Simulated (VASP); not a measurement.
# C (C2/c) in VASP: single point with LDA

Aim: the single point of C with LDA.

All numbers are computed with VASP 6.6.1; they aren't measurements. Logs are shortened: lines on timing, memory, paths and dates and some standing lists are left out, and cuts for length are marked.

**1. The cell of the first run**

Symmetry: C2/c, No. 15, monoclinic system. The conventional cell has a = 2.445 Å, b = 26.941 Å, c = 2.445 Å, α = 90.00°, β = 119.97°, γ = 90.00°. C (site symmetry 1) has 3 C at 1.41 Å within 1.9 Å. Within 1.9 Å of C (site symmetry 1) lie 3 C at 1.41 Å.

**2. Single point, LDA (the part above a cut slid along it)**

Contents of INCAR:

```
PREC = Accurate
ENCUT = 520
EDIFF = 1E-6
ISMEAR = 0
SIGMA = 0.15
LREAL = False
LASPH = True
NELM = 100
ALGO = Fast
ISIF = 2
LWAVE = False
LCHARG = False
NBANDS = 26
ISYM = 0
```

Contents of KPOINTS:

```
Automatic mesh
0
Gamma
  22 22 4
```

Contents of POSCAR:

```
C
1.0
   -1.2227748566      2.1167364796      0.0000000000
   -1.2227748566     -2.1167364796      0.0000000000
   -0.6113874283      1.0583682398     13.4706447952
C
8
Direct
    0.8541982410      0.0833017590      0.1250000000
    0.6041982410      0.0833017590      0.6250000000
   -0.0208017590      0.5833017590      0.8750000000
    0.2291982410      0.5833017590      0.3750000000
   -0.3541982410      0.9166982410      0.8750000000
   -0.1041982410      0.9166982410      0.3750000000
    0.5208017590      0.4166982410      0.1250000000
    0.2708017590      0.4166982410      0.6250000000
```

Potentials or basis: VASP PAW LDA potentials, release 64 (C).

Run with:

```bash
$ cat potpaw_LDA.64/C/POTCAR > POTCAR
$ mpirun -np 1 vasp_std > vasp.out
```

OUTCAR:

```text
PREC = Accurate
   ENCUT = 520
   EDIFF = 1E-6
   ISMEAR = 0
   LREAL = False
   LASPH = True
   NELM = 100
   ISIF = 2
   ISYM = 0

 ion  position               nearest neighbor table
   1  0.854  0.083  0.125-   7 1.41   7 1.41   7 1.41
   2  0.604  0.083  0.625-   8 1.41   8 1.41   8 1.41
   3  0.979  0.583  0.875-   5 1.41   5 1.41   5 1.41
   4  0.229  0.583  0.375-   6 1.41   6 1.41   6 1.41
   5  0.646  0.917  0.875-   3 1.41   3 1.41   3 1.41
   6  0.896  0.917  0.375-   4 1.41   4 1.41   4 1.41
   7  0.521  0.417  0.125-   1 1.41   1 1.41   1 1.41
   8  0.271  0.417  0.625-   2 1.41   2 1.41   2 1.41

IMPORTANT INFORMATION: All symmetrisations will be switched off!
NOSYMM: (Re-)initialisation of all symmetry stuff for point group C_1.

----------------------------------------------------------------------------------------

                                     Primitive cell

  volume of cell :      69.7319

  direct lattice vectors                    reciprocal lattice vectors
    -1.222774857  2.116736480  0.000000000    -0.408906020  0.236212682 -0.037117748
    -1.222774857 -2.116736480  0.000000000    -0.408906020 -0.236212682  0.000000000
    -0.611387428  1.058368240 13.470644795     0.000000000  0.000000000  0.074235496

  length of vectors
     2.444535063  2.444535063 13.525982741     0.473685857  0.472229355  0.074235496

  position of ions in fractional coordinates (direct lattice)
     0.854198241  0.083301759  0.125000000
     0.604198241  0.083301759  0.625000000
     0.979198241  0.583301759  0.875000000
     0.229198241  0.583301759  0.375000000
     0.645801759  0.916698241  0.875000000
     0.895801759  0.916698241  0.375000000
     0.520801759  0.416698241  0.125000000
     0.270801759  0.416698241  0.625000000

  ion indices of the primitive-cell ions
   primitive index   ion index
                 1           1
                 2           2
                 3           3
                 4           4
                 5           5
                 6           6
                 7           7
                 8           8

----------------------------------------------------------------------------------------

 KPOINTS: Automatic mesh

Automatic generation of k-mesh.
 Grid dimensions read from file:
 generate k-points for:   22   22    4

 Generating k-lattice:

  Cartesian coordinates                     Fractional coordinates (reciprocal lattice)
    -0.018586637  0.010736940 -0.001687170     0.045454545  0.000000000  0.000000000
    -0.018586637 -0.010736940  0.000000000     0.000000000  0.045454545  0.000000000
     0.000000000  0.000000000  0.018558874     0.000000000  0.000000000  0.250000000

  Length of vectors
     0.021531175  0.021464971  0.018558874

  Shift w.r.t. Gamma in fractional coordinates (k-lattice)
     0.000000000  0.000000000  0.000000000

 -----------------------------------------------------------------------------
|                                                                             |
|           W    W    AA    RRRRR   N    N  II  N    N   GGGG   !!!           |
|           W    W   A  A   R    R  NN   N  II  NN   N  G    G  !!!           |
|           W    W  A    A  R    R  N N  N  II  N N  N  G       !!!           |
|           W WW W  AAAAAA  RRRRR   N  N N  II  N  N N  G  GGG   !            |
|           WW  WW  A    A  R   R   N   NN  II  N   NN  G    G                |
|           W    W  A    A  R    R  N    N  II  N    N   GGGG   !!!           |
|                                                                             |
|     Your reciprocal lattice and k-lattice belong to different lattice       |
|     classes:                                                                |
|                                                                             |
|        The reciprocal lattice is base-centered monoclinic,                  |
|        whereas your k-lattice is triclinic.                                 |
|                                                                             |
|     Results are often still useful ...                                      |
|                                                                             |
 -----------------------------------------------------------------------------

 WARNING: IBZKPT: internal override: KBLOWUP is changed to .FALSE.
      ... skipping the blow-up phase ...

 Subroutine IBZKPT returns following result:
 ===========================================

 Found    972 irreducible k-points:

 Following reciprocal coordinates:
            Coordinates               Weight
  0.000000  0.000000  0.000000      1.000000
  0.045455  0.000000  0.000000      2.000000
  0.090909  0.000000  0.000000      2.000000
  0.136364  0.000000  0.000000      2.000000
  0.181818  0.000000  0.000000      2.000000
  0.227273 -0.000000  0.000000      2.000000
[... 16 lines left out ...]
  0.454545  0.045455  0.000000      2.000000
  0.500000  0.045455  0.000000      2.000000
 [... further k-points ...]
   k-points           NKPTS =    972   k-points in BZ     NKDIM =    972   number of bands    NBANDS=     26
   number of dos      NEDOS =    301   number of ions     NIONS =      8
   total plane-waves  NPLWV =  34992
   dimension x,y,z NGX =    18 NGY =   18 NGZ =  108
   dimension x,y,z NGXF=    36 NGYF=   36 NGZF=  216
   ions per type =               8
   NGX,Y,Z   is equivalent  to a cutoff of  12.24, 12.24, 13.27 a.u.
   NGXF,Y,Z  is equivalent  to a cutoff of  24.48, 24.48, 26.55 a.u.
 SYSTEM =  unknown system
   PREC   = accura    normal or accurate (medium, high low for compatibility)
   ISTART =      0    job   : 0-new  1-cont  2-samecut
   ICHARG =      2    charge: 1-file 2-atom 10-const
   ISPIN  =      1    spin polarized calculation?
   LNONCOLLINEAR =      F non collinear calculations
   LSORBIT =      F    spin-orbit coupling
   LASPH  =      T    aspherical Exc in radial PAW
   ENCUT  =  520.0 eV  38.22 Ry    6.18 a.u.   4.55  4.55 25.15*2*pi/ulx,y,z
   NELM   =    100;   NELMIN=  2; NELMDL= -5     # of ELM steps
   EDIFF  = 0.1E-05   stopping-criterion for ELM
   LREAL  =      F    real-space projection
   EDIFFG = 0.1E-04   stopping-criterion for IOM
   NSW    =      0    number of steps for IOM
   IBRION =     -1    ionic relax: 0-MD 1-quasi-New 2-CG
   NFREE  =      0    steps in history (QN), initial steepest desc. (CG)
   ISIF   =      2    stress and relaxation
   ISYM   =      0    0-nonsym 1-usesym 2-fastsym
   POTIM  = 0.5000    time-step for ionic-motion
   TEBEG  =    0.0;   TEEND  =   0.0 temperature during run
   PSTRESS=    0.0 pullay stress
   NELECT =      32.0000    total number of electrons
   NUPDOWN=      -1.0000    fix difference up-down
   EMIN   =  10.00;   EMAX   =-10.00  energy-range for DOS
   EFERMI =   0.00;   METHOD = LEGACY
   ISMEAR =     0;   SIGMA  =   0.15  broadening in eV -4-tet -1-fermi 0-gaus
   EFERMI_NEDOS =   21; number of points for ismear=-14 and -15
   IALGO  =     68    algorithm
   IMIX   =      4    mixing-type and parameters
     AMIX     =   0.40;   BMIX     =  1.00
     AMIX_MAG =   1.60;   BMIX_MAG =  1.00
  volume/ion in A,a.u.               =       8.72        58.82
  Fermi-wavevector in a.u.,A,eV,Ry     =   1.262741  2.386234 21.694690  1.594515
  Thomas-Fermi vector in A             =   2.396134
   LORBIT       =      0    0 simple, 1 ext, 2 COOP (PROOUT), +10 PAW based schemes
   GGA     = CA    functional components
   LHFCALC =     F    Hartree Fock is set to
   AEXX    =    0.0000 exact exchange contribution
   IVDW    =     0    specifies the selected vdW correction
   LEPSILON=     F    determine dielectric tensor
   LRPA    =     F    only Hartree local field effects (RPA)
 non-spin polarized calculation
 RMM-DIIS sequential band-by-band and
 Gauss-broadening in eV      SIGMA  =   0.15
  energy-cutoff  :      520.00
  volume of cell :       69.73
 maximum number of plane-waves:      1911
   NGX =  9   NGY =  9   NGZ = 51

 number of electron      32.0000001 magnetization

 Free energy of the ion-electron system (eV)
  ---------------------------------------------------
  ext. energy  EPLUGINS =         0.00000000
  ---------------------------------------------------
  free energy    TOTEN  =       -80.88262975 eV

  energy without entropy =      -80.88146857  energy(sigma->0) =      -80.88204916

 E-fermi :   4.6501     XC(G=0): -10.7776

 val. band max:        4.6302064906   @ k =   0.3182   0.3182   0.5000
 cond. band min:       4.6562332880   @ k =   0.3182   0.3182   0.0000
 fundamental gap:      0.0260267974
 Fermi energy:         4.6501052726

 k-point     1 :       0.0000    0.0000    0.0000
  band No.  band energies     occupation
      1     -14.9545      2.00000
      2     -14.8054      2.00000
      3     -14.8045      2.00000
      4     -14.6448      2.00000
      5      -4.0644      2.00000
      6      -3.1622      2.00000
[... 18 lines left out ...]
     25      13.1542      0.00000
     26      13.1815      0.00000

 k-point     2 :       0.0455    0.0000    0.0000
  band No.  band energies     occupation
      1     -14.9047      2.00000
      2     -14.7612      2.00000
      3     -14.7502      2.00000
      4     -14.5961      2.00000
      5      -4.0026      2.00000
      6      -3.1373      2.00000
[... 18 lines left out ...]
     25      13.3624      0.00000
     26      13.3692      0.00000

 k-point     3 :       0.0909    0.0000    0.0000
  band No.  band energies     occupation
      1     -14.7553      2.00000
      2     -14.6187      2.00000
      3     -14.5970      2.00000
      4     -14.4502      2.00000
      5      -3.8176      2.00000
      6      -2.9929      2.00000
[... 572 lines left out ...]
 k-point    23 :       0.4545    0.0455    0.0000
  band No.  band energies     occupation
      1      -9.7048      2.00000
      2      -9.6468      2.00000
      3      -9.5847      2.00000
      4      -9.5322      2.00000
      5      -8.3966      2.00000
      6      -8.3548      2.00000
[... 18 lines left out ...]
     25      15.1679      0.00000
     26      16.1596      0.00000

 k-point    24 :       0.5000    0.0455    0.0000
  band No.  band energies     occupation
      1      -9.7031      2.00000
      2      -9.6489      2.00000
      3      -9.5810      2.00000
      4      -9.5326      2.00000
      5      -8.3977      2.00000
      6      -8.3530      2.00000
[... 18 lines left out ...]
     25      15.1970      0.00000
     26      16.1278      0.00000

 [... further k-points ...]

------------------------ aborting loop because EDIFF is reached ----------------------------------------

  FORCE on cell =-STRESS in cart. coord.  units (eV):
  Direction    XX          YY          ZZ          XY          YZ          ZX
  --------------------------------------------------------------------------------------
  -------------------------------------------------------------------------------------
  Total        0.5132767      0.5749351     -0.0900819      0.0432377     -0.0000078      0.0000101
  in kB       11.7931674     13.2098464     -2.0697437      0.9934386     -0.0001801      0.0002311
  external PRESSURE =       7.6444234 kB  Pullay stress =       0.0000000 kB

 VOLUME and BASIS-vectors are now :
 -----------------------------------------------------------------------------
  energy-cutoff  :      520.00
  volume of cell :       69.73
      direct lattice vectors                 reciprocal lattice vectors
    -1.222774857  2.116736480  0.000000000    -0.408906020  0.236212682 -0.037117748
    -1.222774857 -2.116736480  0.000000000    -0.408906020 -0.236212682  0.000000000
    -0.611387428  1.058368240 13.470644795     0.000000000  0.000000000  0.074235496

 POSITION                                       TOTAL-FORCE (eV/Angst)
 -----------------------------------------------------------------------------------
     -1.22277      1.76408      1.68383        -0.006332     -0.008882     -0.000004
     -1.22277      1.76408      8.41915        -0.002891     -0.003429      0.000104
     -2.44555      1.76408     11.78681        -0.006490     -0.008613      0.000003
     -1.22277     -0.35266      5.05149        -0.003051     -0.003156     -0.000106
     -2.44555      0.35266     11.78681         0.006331      0.008883      0.000005
     -2.44555      0.35266      5.05149         0.002892      0.003427     -0.000105
     -1.22277      0.35266      1.68383         0.006492      0.008611     -0.000003
     -1.22277      0.35266      8.41915         0.003050      0.003160      0.000106
 -----------------------------------------------------------------------------------
    total drift:                                0.000003     -0.000004     -0.000000

  FREE ENERGIE OF THE ION-ELECTRON SYSTEM (eV)
  ---------------------------------------------------
  free  energy   TOTEN  =       -80.8826297491 eV

  energy  without entropy=      -80.8814685717  energy(sigma->0) =      -80.88204916
```

Run time: 45 min. Hardware: 1 thread of Oxide Virtual Turin-like, shared host; peak memory 1 GiB.

What came out:

* Free energy: -80.8826 eV
* Pressure: 0.8 GPa
* Largest force: 0.011 eV/Å

Forces in eV/Å, atoms in the order of the input:
```
C   -0.006 -0.009  0.000
C   -0.003 -0.003  0.000
C   -0.006 -0.009  0.000
C   -0.003 -0.003  0.000
C    0.006  0.009  0.000
C    0.003  0.003  0.000
C    0.006  0.009  0.000
C    0.003  0.003  0.000
```

Caveat: the cell differs from its parent crystal (the part above a cut slid along it).
